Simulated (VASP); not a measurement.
# Mg3Zn7S10 (P1) in VASP: a series of runs

Mg3Zn7S10 is run at these levels: PBE; tasks: single point, relaxation of cell and atoms.

Program: VASP 6.6.1. These are calculated values, not measurements. Logs are shortened: lines on timing, memory, paths and dates and some standing lists are left out, and cuts for length are marked.

### 1 The cell of the first run

The typed cell holds 20 atoms: a = 6.380 Å, b = 6.745 Å, c = 10.321 Å, α = 108.27°, β = 90.00°, γ = 89.99°.

### 2 Single point, PBE

Contents of INCAR:

```
SYSTEM = Mg3Zn7S10
PREC     = Accurate       ! precision mode
ENCUT    = 600            ! plane-wave cutoff, eV
EDIFF    = 1E-6           ! SCF threshold, eV
ISMEAR   = 0              ! smearing method
SIGMA    = 0.1            ! smearing width, eV
LREAL    = .FALSE.        ! projectors in reciprocal space
LASPH    = .TRUE.         ! aspherical terms in the spheres
NELM     = 120            ! most SCF steps
ALGO     = Normal         ! electronic algorithm
ISIF     = 2              ! what is computed and relaxed
LWAVE    = .FALSE.        ! write WAVECAR
LCHARG   = .FALSE.        ! write CHGCAR
GGA      = PE             ! functional
NBANDS   = 91             ! bands
ISYM     = 0            
GGA_COMPAT= .FALSE.
```

Contents of KPOINTS:

```
Automatic mesh
0
Gamma
  2 2 1
  0.5 0.5 0
```

Contents of POSCAR:

```
Mg3Zn7S10
1.0
    0.0000266746      0.0006819096      6.3797637126
   -0.0474452253      6.7448257368      0.0007290754
   -9.7782512764     -3.3039315842     -0.0004057021
Mg S Zn
3 10 7
Direct
    0.9996885504      0.9336993270      0.1999992691
    0.4999338665      0.4630377059      0.5972528772
    0.4993937076      0.0664856544      0.8032427770
    0.3718609619      0.7260955715      0.8056149644
    0.3708171155      0.5340957791      0.3924364046
    0.3709822384      0.1196826196      0.5925592809
    0.3714074043      0.3411353591      1.0058768082
    0.3877078897      0.9366786757      0.1990930266
    0.8876588408      0.4647799210      0.5998633322
    0.8722002763      0.2788302619      0.2010298766
    0.8710319707      0.8669715789      0.4075500837
    0.8872256509      0.0659266736      0.8024511723
    0.8716691469      0.6604846711     -0.0052216080
    1.0025843432      0.7287250128      0.7992076829
   -0.0000884235      0.5347107763      0.3995125918
    0.0017489517      0.1296024881      0.6010332294
    0.0010098683      0.3348256303      1.0000141099
    0.5015568317      0.2713338344      0.2005067415
    0.5007922688      0.8634803182      0.3966165865
    0.5013176602      0.6675159365      1.0037813896
```

Potentials or basis: VASP PAW PBE potentials, release 64 (Mg, S, Zn).

Launch:

```sh
> cat potpaw_PBE.64/Mg/POTCAR potpaw_PBE.64/S/POTCAR potpaw_PBE.64/Zn/POTCAR > POTCAR
> mpirun -np 1 vasp_std > vasp.out
```

OUTCAR:

```text
SYSTEM = Mg3Zn7S10
   PREC = Accurate
   ENCUT = 600
   EDIFF = 1E-6
   ISMEAR = 0
   LREAL = .FALSE.
   LASPH = .TRUE.
   NELM = 120
   ISIF = 2
   GGA = PE
   ISYM = 0

 ion  position               nearest neighbor table
   1  1.000  0.934  0.200-  10 2.46  11 2.46  13 2.47   8 2.48
   2  0.500  0.463  0.597-   6 2.44   5 2.45   4 2.46   9 2.47
   3  0.499  0.066  0.803-   4 2.44   6 2.45   7 2.46  12 2.47
   4  0.372  0.726  0.806-  20 2.35  14 2.36   3 2.44   2 2.46
   5  0.371  0.534  0.392-  18 2.36  19 2.36  15 2.37   2 2.45
   6  0.371  0.120  0.593-  16 2.36  19 2.36   2 2.44   3 2.45
[... 12 lines left out ...]
  19  0.501  0.863  0.397-   8 2.36   5 2.36   6 2.36  11 2.36
  20  0.501  0.668  0.004-   4 2.35   7 2.36   8 2.36  13 2.36

IMPORTANT INFORMATION: All symmetrisations will be switched off!
NOSYMM: (Re-)initialisation of all symmetry stuff for point group C_1.

----------------------------------------------------------------------------------------

                                     Primitive cell

  volume of cell :     421.7621

  direct lattice vectors                    reciprocal lattice vectors
     0.000026675  0.000681910  6.379763713    -0.000000777 -0.000016949  0.156745619
    -0.047445225  6.744825737  0.000729075    -0.049976762  0.147910249 -0.000015601
    -9.778251276 -3.303931584 -0.000405702    -0.102025282 -0.000717678  0.000000503

  length of vectors
     6.379763749  6.744992646 10.321344975     0.156745620  0.156125330  0.102027806

  position of ions in fractional coordinates (direct lattice)
     0.999688550  0.933699327  0.199999269
     0.499933867  0.463037706  0.597252877
     0.499393708  0.066485654  0.803242777
     0.371860962  0.726095571  0.805614964
     0.370817116  0.534095779  0.392436405
     0.370982238  0.119682620  0.592559281
[... 12 lines left out ...]
     0.500792269  0.863480318  0.396616587
     0.501317660  0.667515937  0.003781390

  ion indices of the primitive-cell ions
   primitive index   ion index
                 1           1
                 2           2
                 3           3
                 4           4
                 5           5
                 6           6
[... 12 lines left out ...]
                19          19
                20          20

----------------------------------------------------------------------------------------

 KPOINTS: Automatic mesh

Automatic generation of k-mesh.
 Grid dimensions read from file:
 generate k-points for:    2    2    1

 Generating k-lattice:

  Cartesian coordinates                     Fractional coordinates (reciprocal lattice)
    -0.000000388 -0.000008474  0.078372809     0.500000000  0.000000000  0.000000000
    -0.024988381  0.073955124 -0.000007800     0.000000000  0.500000000  0.000000000
    -0.102025282 -0.000717678  0.000000503    -0.000000000  0.000000000  1.000000000

  Length of vectors
     0.078372810  0.078062665  0.102027806

  Shift w.r.t. Gamma in fractional coordinates (k-lattice)
     0.500000000  0.500000000  0.000000000

 Subroutine IBZKPT returns following result:
 ===========================================

 Found      2 irreducible k-points:

 Following reciprocal coordinates:
            Coordinates               Weight
  0.250000  0.250000 -0.000000      2.000000
 -0.250000  0.250000 -0.000000      2.000000
   k-points           NKPTS =      2   k-points in BZ     NKDIM =      2   number of bands    NBANDS=     91
   number of dos      NEDOS =    301   number of ions     NIONS =     20
   total plane-waves  NPLWV = 244944
   dimension x,y,z NGX =    54 NGY =   54 NGZ =   84
   dimension x,y,z NGXF=   108 NGYF=  108 NGZF=  168
   ions per type =               3  10   7
   NGX,Y,Z   is equivalent  to a cutoff of  14.07, 13.31, 13.53 a.u.
   NGXF,Y,Z  is equivalent  to a cutoff of  28.14, 26.62, 27.06 a.u.
 SYSTEM =  Mg3Zn7S10
   PREC   = accura    normal or accurate (medium, high low for compatibility)
   ISTART =      0    job   : 0-new  1-cont  2-samecut
   ICHARG =      2    charge: 1-file 2-atom 10-const
   ISPIN  =      1    spin polarized calculation?
   LNONCOLLINEAR =      F non collinear calculations
   LSORBIT =      F    spin-orbit coupling
   LASPH  =      T    aspherical Exc in radial PAW
   ENCUT  =  600.0 eV  44.10 Ry    6.64 a.u.  12.74 13.47 20.61*2*pi/ulx,y,z
   NELM   =    120;   NELMIN=  2; NELMDL= -5     # of ELM steps
   EDIFF  = 0.1E-05   stopping-criterion for ELM
   LREAL  =      F    real-space projection
   EDIFFG = 0.1E-04   stopping-criterion for IOM
   NSW    =      0    number of steps for IOM
   IBRION =     -1    ionic relax: 0-MD 1-quasi-New 2-CG
   NFREE  =      0    steps in history (QN), initial steepest desc. (CG)
   ISIF   =      2    stress and relaxation
   ISYM   =      0    0-nonsym 1-usesym 2-fastsym
   POTIM  = 0.5000    time-step for ionic-motion
   TEBEG  =    0.0;   TEEND  =   0.0 temperature during run
   PSTRESS=    0.0 pullay stress
   NELECT =     150.0000    total number of electrons
   NUPDOWN=      -1.0000    fix difference up-down
   EMIN   =  10.00;   EMAX   =-10.00  energy-range for DOS
   EFERMI =   0.00;   METHOD = LEGACY
   ISMEAR =     0;   SIGMA  =   0.10  broadening in eV -4-tet -1-fermi 0-gaus
   EFERMI_NEDOS =   21; number of points for ismear=-14 and -15
   IALGO  =     38    algorithm
   IMIX   =      4    mixing-type and parameters
     AMIX     =   0.40;   BMIX     =  1.00
     AMIX_MAG =   1.60;   BMIX_MAG =  1.00
  volume/ion in A,a.u.               =      21.09       142.31
  Fermi-wavevector in a.u.,A,eV,Ry     =   1.159888  2.191871 18.304466  1.345340
  Thomas-Fermi vector in A             =   2.296476
   LORBIT       =      0    0 simple, 1 ext, 2 COOP (PROOUT), +10 PAW based schemes
   GGA     = PE    functional components
   LHFCALC =     F    Hartree Fock is set to
   AEXX    =    0.0000 exact exchange contribution
   IVDW    =     0    specifies the selected vdW correction
   LEPSILON=     F    determine dielectric tensor
   LRPA    =     F    only Hartree local field effects (RPA)
 non-spin polarized calculation
 Gauss-broadening in eV      SIGMA  =   0.10
  energy-cutoff  :      600.00
  volume of cell :      421.76
 maximum number of plane-waves:     14064
 NGX is ok and might be reduce to    50

 number of electron     150.0000024 magnetization

 Free energy of the ion-electron system (eV)
  ---------------------------------------------------
  ext. energy  EPLUGINS =         0.00000000
  ---------------------------------------------------
  free energy    TOTEN  =       -73.28181573 eV

  energy without entropy =      -73.28181573  energy(sigma->0) =      -73.28181573

 E-fermi :   1.8314     XC(G=0):  -9.1167

 val. band max:        1.3737385712   @ k =   0.2500   0.2500  -0.0000
 cond. band min:       5.3602589712   @ k =  -0.2500   0.2500  -0.0000
 fundamental gap:      3.9865204001
 Fermi energy:         1.8313569285

 k-point     1 :       0.2500    0.2500   -0.0000
  band No.  band energies     occupation
      1     -10.6582      2.00000
      2     -10.2664      2.00000
      3     -10.1457      2.00000
      4     -10.1172      2.00000
      5     -10.0222      2.00000
      6      -9.9992      2.00000
[... 79 lines left out ...]
     86       7.3811      0.00000
     87       7.4703      0.00000

 k-point     2 :      -0.2500    0.2500   -0.0000
  band No.  band energies     occupation
      1     -10.6584      2.00000
      2     -10.2659      2.00000
      3     -10.1493      2.00000
      4     -10.1065      2.00000
      5     -10.0290      2.00000
      6      -9.9985      2.00000
[... 79 lines left out ...]
     86       7.3069      0.00000
     87       7.4207      0.00000
 [bands above 87 left out]

------------------------ aborting loop because EDIFF is reached ----------------------------------------

  FORCE on cell =-STRESS in cart. coord.  units (eV):
  Direction    XX          YY          ZZ          XY          YZ          ZX
  --------------------------------------------------------------------------------------
  -------------------------------------------------------------------------------------
  Total       -0.3533113     -0.1144100     -0.0951410      0.2009965     -0.0078476     -0.0310366
  in kB       -1.3421487     -0.4346175     -0.3614190      0.7635398     -0.0298111     -0.1179009
  external PRESSURE =      -0.7127284 kB  Pullay stress =       0.0000000 kB

 VOLUME and BASIS-vectors are now :
 -----------------------------------------------------------------------------
  energy-cutoff  :      600.00
  volume of cell :      421.76
      direct lattice vectors                 reciprocal lattice vectors
     0.000026675  0.000681910  6.379763713    -0.000000777 -0.000016949  0.156745619
    -0.047445225  6.744825737  0.000729075    -0.049976762  0.147910249 -0.000015601
    -9.778251276 -3.303931584 -0.000405702    -0.102025282 -0.000717678  0.000000503

 POSITION                                       TOTAL-FORCE (eV/Angst)
 -----------------------------------------------------------------------------------
     -1.99992      5.63754      6.37838        -0.014649     -0.013831     -0.011607
     -5.86204      1.15017      3.18956        -0.007794      0.012018     -0.012330
     -7.85745     -2.20508      3.18574         0.026744      0.005845     -0.005481
     -7.91195      2.23594      2.37259         0.025887      0.004659      0.032695
     -3.86267      2.30605      2.36596        -0.022568     -0.010837      0.024406
     -5.79986     -1.15028      2.36663        -0.035855      0.006540      0.045007
[... 12 lines left out ...]
     -3.91917      4.51397      3.19540        -0.024465     -0.008611     -0.007186
     -0.06863      4.49013      3.19877         0.023512     -0.007448     -0.009629
 -----------------------------------------------------------------------------------
    total drift:                               -0.001132      0.000254     -0.003425

  FREE ENERGIE OF THE ION-ELECTRON SYSTEM (eV)
  ---------------------------------------------------
  free  energy   TOTEN  =       -73.2818157275 eV

  energy  without entropy=      -73.2818157275  energy(sigma->0) =      -73.28181573
```

Wall time 3.9 min (1 thread of Oxide Virtual Turin-like, shared host); peak memory 0.51 GiB.

Results:

- Free energy: -73.2818 eV
- Pressure: -0.1 GPa
- Largest force: 0.058 eV/Å
- Band gap on the k mesh: 3.99 eV

Forces in eV/Å, atoms in the order of the input:
```
Mg  -0.015 -0.014 -0.012
Mg  -0.008  0.012 -0.012
Mg   0.027  0.006 -0.005
S    0.026  0.005  0.033
S   -0.023 -0.011  0.024
S   -0.036  0.007  0.045
S    0.019 -0.017  0.028
S    0.001 -0.019 -0.042
S    0.009  0.012 -0.036
S    0.024 -0.017  0.014
S    0.046  0.000  0.022
S    0.008 -0.017 -0.033
S   -0.034  0.018  0.024
Zn   0.002  0.012 -0.013
Zn  -0.021  0.005  0.005
Zn  -0.019  0.006  0.001
Zn  -0.021 -0.006 -0.015
Zn   0.016  0.035 -0.009
Zn  -0.024 -0.009 -0.007
Zn   0.024 -0.007 -0.010
```

Levels at points of the mesh, in eV from the valence-band top:
```
           k point  band 72  band 73  band 74  band 75  band 76  band 77  band 78  band 79
(0.25, 0.25, 0.00)    -0.55    -0.45    -0.14     0.00     4.00     4.11     4.30     4.45
```

Caveat: the k points lie up to 0.64 Å⁻¹ apart; a shifted mesh leaves out Γ, where band edges can lie. A k mesh can miss the band edges.

### 3 Relaxation of cell and atoms, PBE

This run uses another cell than the first one, of 19.25 Å³/atom.

Contents of INCAR:

```
SYSTEM = Mg3Zn7S10
  PREC = Accurate
  ENCUT = 600
  EDIFF = 1E-7
  ISMEAR = 0
  SIGMA = 0.1
  LREAL = .FALSE.
  LASPH = .TRUE.
  NELM = 120
  ALGO = Normal
  ISIF = 3
  LWAVE = .FALSE.
  LCHARG = .FALSE.
  GGA = PE
  IBRION = 2
  NSW = 70
  EDIFFG = -0.04
  ISYM = 0
  GGA_COMPAT = .FALSE.
  NELMIN = 4
```

KPOINTS is that of step 2.

Contents of POSCAR:

```
Mg3Zn7S10
1.0
    0.0000000000      0.0000000000      6.1559854200
    0.0000000000      6.5817774600      0.0000000000
   -9.4999775000     -3.2908887300      0.0000000000
Mg S Zn
3 10 7
Direct
    0.9952689099      0.9364782355      0.1994045183
    0.5008964279      0.4630150339      0.6015764473
    0.4993637105      0.0686516427      0.8005467471
    0.3734486603      0.7373924370      0.8030519054
    0.3828789281      0.5289682725      0.3991426712
    0.3820561869      0.1332535079      0.5977955361
    0.3754748123      0.3353697232      0.9995248676
    0.3696668817      0.9349329020      0.2000565643
    0.8741245768      0.4698063779      0.5997599181
    0.8761531044      0.2678777000      0.2028399134
    0.8800978853      0.8632553919      0.3956491803
    0.8764346501      0.0646605620      0.8030972946
    0.8766945712      0.6689854939      0.0034284677
    0.9978748471      0.7279734754      0.8014417122
    0.0007959031      0.5288828436      0.3959152823
    0.0000832683      0.1317052764      0.6009842543
    0.0027831475      0.3321618712      0.9974148454
    0.5030369071      0.2612023210      0.2011573391
    0.5021486078      0.8630869745      0.3999587213
    0.5012171339      0.6704377528      0.9996744105
```

Potentials or basis: VASP PAW PBE potentials, release 64 (Mg, S, Zn).

Launch:

```sh
> cat potpaw_PBE.64/Mg/POTCAR potpaw_PBE.64/S/POTCAR potpaw_PBE.64/Zn/POTCAR > POTCAR
> mpirun -np 1 vasp_std > vasp.out
```

Wall time 21 min (1 thread of Oxide Virtual Turin-like, shared host); peak memory 0.54 GiB.

The run converged. Its results:

- Free energy: -73.2772 eV
- Relaxed volume: 21.04 Å³/atom
- Relaxed cell: a = 6.377 Å, b = 6.739 Å, c = 10.325 Å, α = 108.47°, β = 89.99°, γ = 90.05°
- Space group after relaxing (to 0.1 Å): P1 (No. 1)
- Energy gained by relaxing: 59.9 meV/atom
- Ionic steps: 12
- Pressure after relaxing: 0.0 GPa
- Largest force after relaxing: 0.024 eV/Å
- Band gap on the k mesh: 4.00 eV

Forces on the atoms (eV/Å):
```
Mg   0.001  0.007 -0.006
Mg   0.011 -0.011 -0.003
Mg   0.002 -0.024 -0.002
S   -0.017 -0.011  0.000
S   -0.002  0.007  0.006
S   -0.002  0.003  0.001
S    0.000  0.011  0.005
S    0.011  0.009  0.015
S   -0.006 -0.005  0.005
S   -0.004  0.004 -0.006
S   -0.004  0.010 -0.010
S   -0.007 -0.015  0.017
S    0.004  0.009 -0.003
Zn  -0.012 -0.003  0.006
Zn   0.008 -0.003 -0.007
Zn  -0.002  0.004 -0.007
Zn  -0.006  0.003 -0.003
Zn   0.003 -0.010 -0.011
Zn  -0.001  0.009 -0.001
Zn   0.022  0.006  0.003
```

The path:
| step | energy change (eV) | largest force (eV/Å) | pressure (GPa) | volume (Å³) |
| --- | --- | --- | --- | --- |
| 1 | 0.0000 | 1.1993 | 7.31 | 384.91 |
| 2 | -1.0062 | 0.4471 | -2.05 | 435.94 |
| 3 | -1.0580 | 0.5618 | -0.63 | 425.56 |
| 4 | -1.1439 | 0.3258 | -0.24 | 422.77 |
| 5 | -1.1810 | 0.1382 | 0.29 | 419.36 |
| 6 | -1.1883 | 0.0911 | -0.08 | 421.65 |
| 7 | -1.1888 | 0.0828 | -0.21 | 422.46 |
| 8 | -1.1929 | 0.0624 | -0.05 | 421.48 |
| 9 | -1.1940 | 0.0761 | 0.08 | 420.61 |
| 10 | -1.1964 | 0.0550 | 0.01 | 421.04 |
| 11 | -1.1972 | 0.0559 | -0.06 | 421.50 |
| 12 | -1.1982 | 0.0240 | 0.04 | 420.89 |

Final structure:
```
Mg S Zn
1.0
     0.00029   -0.00260    6.37731
    -0.03428    6.73927   -0.00270
    -9.77612   -3.32051    0.00085
Mg S Zn
3 10 7
Direct
  0.99957 0.93258 0.20023
  0.49967 0.46500 0.59806
  0.49886 0.06761 0.80254
  0.37155 0.72758 0.80583
  0.37186 0.53361 0.39297
  0.37196 0.12110 0.59300
  0.37125 0.34047 0.00580
  0.38677 0.93620 0.19997
  0.88674 0.46474 0.59935
  0.87298 0.27738 0.20047
  0.87221 0.86579 0.40695
  0.88573 0.06592 0.80158
  0.87162 0.66033 0.99469
  0.00147 0.72940 0.79898
  0.00121 0.53430 0.39984
  0.00250 0.13002 0.60107
  0.00030 0.33430 0.00006
  0.50220 0.27127 0.19997
  0.50154 0.86310 0.39724
  0.50051 0.66740 0.00381
```

Levels at points of the mesh, in eV from the valence-band top:
| k point | band 71 | band 72 | band 73 | band 74 | band 75 | band 76 | band 77 | band 78 | band 79 | band 80 |
| --- | --- | --- | --- | --- | --- | --- | --- | --- | --- | --- |
| (0.25, 0.25, 0.00) | -0.57 | -0.55 | -0.44 | -0.14 | 0.00 | 4.02 | 4.12 | 4.30 | 4.46 | 4.70 |

Caveat: the k points lie up to 0.64 Å⁻¹ apart in the final cell; a shifted mesh leaves out Γ, where band edges can lie.
